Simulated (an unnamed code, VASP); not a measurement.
**ScAl3: VASP beside the unnamed code**

INCAR

```
PREC = Accurate ; ENCUT = 520
EDIFF = 1E-7 ; ISMEAR = 0
SIGMA = 0.15 ; LREAL = F
LASPH = T ; NELM = 60
ALGO = Fast ; ISIF = 2
LWAVE = F ; LCHARG = F
GGA = PS ; NBANDS = 18
```

File KPOINTS:

```
regular mesh
0
Gamma
  12 12 12
```

Contents of POSCAR:

```
ScAl3
1.0
    4.1934375748      0.0000000000      0.0000000000
    0.0000000000      3.9491596578      0.0000000000
    0.0000000000      0.0000000000      4.0712986163
Sc Al
1 3
Direct
    0.0000000000      0.0000000000      0.0000000000
    0.5000000000      0.0000000000      0.5000000000
    0.0000000000      0.5000000000      0.5000000000
    0.5000000000      0.5000000000      0.0000000000
```

Input for the unnamed code:

```yaml
crystal:
  lattice:
    - [4.1934375748, 0.0, 0.0]
    - [0.0, 3.9491596578, 0.0]
    - [0.0, 0.0, 4.0712986163]
  atoms:
    - { symbol: Sc, position: [0.0, 0.0, 0.0] }
    - { symbol: Al, position: [0.5, 0.0, 0.5] }
    - { symbol: Al, position: [0.0, 0.5, 0.5] }
    - { symbol: Al, position: [0.5, 0.5, 0.0] }
basis:
  ecutwfc: 420
kpoints:
  mp_grid: { grid: [12, 12, 12] }
hamiltonian:
  xc: pbesol
scf:
  occupations: { method: gaussian, width: 0.15 }
output:
  forces: true
  stress: true
  eigenvalues: true
```

Change from the starting cell: strain +0.0300 x Voigt [1, -1, 0, 0, 0, 0], atoms carried along.

Alike in both runs: task single point; functional PBEsol; k mesh 12 × 12 × 12; occupations gaussian, width 0.15 eV; no spin polarisation.

```csv
,VASP,unnamed code
version,VASP 6.6.1,unnamed code
potentials or method,"VASP PAW PBE potentials, release 64 (Sc_sv, Al)","scalar-relativistic, plane waves, PAW"
plane-wave cutoff (eV),520,420
valence electrons in the cell,20,20
```

```csv
,VASP,unnamed code,unnamed code less VASP
gap on the k mesh at the Fermi level (eV),none,none,-
pressure (GPa),0.4,0.3,-0.12
"traceless stress, the component that is largest in VASP (GPa)",-4.50,-4.49,+0.011
```

VASP's potentials were made for PBE, not for PBEsol. A gap of «none» marks a metal or a gap that the smearing closes.

Cost of the runs:

- unnamed code: 14 s of wall time on 1 thread of an Arm Neoverse V2, started by `dft run input.yaml --threads 1 --pin off --max-ram 2560MiB --backend cpu --events-out ev --progress --plain --runs-dir out`.

Each time is that of a single run on a host shared with other jobs, which can slow it. A run may also have computed things that aren't shown. The unnamed code was a development build.
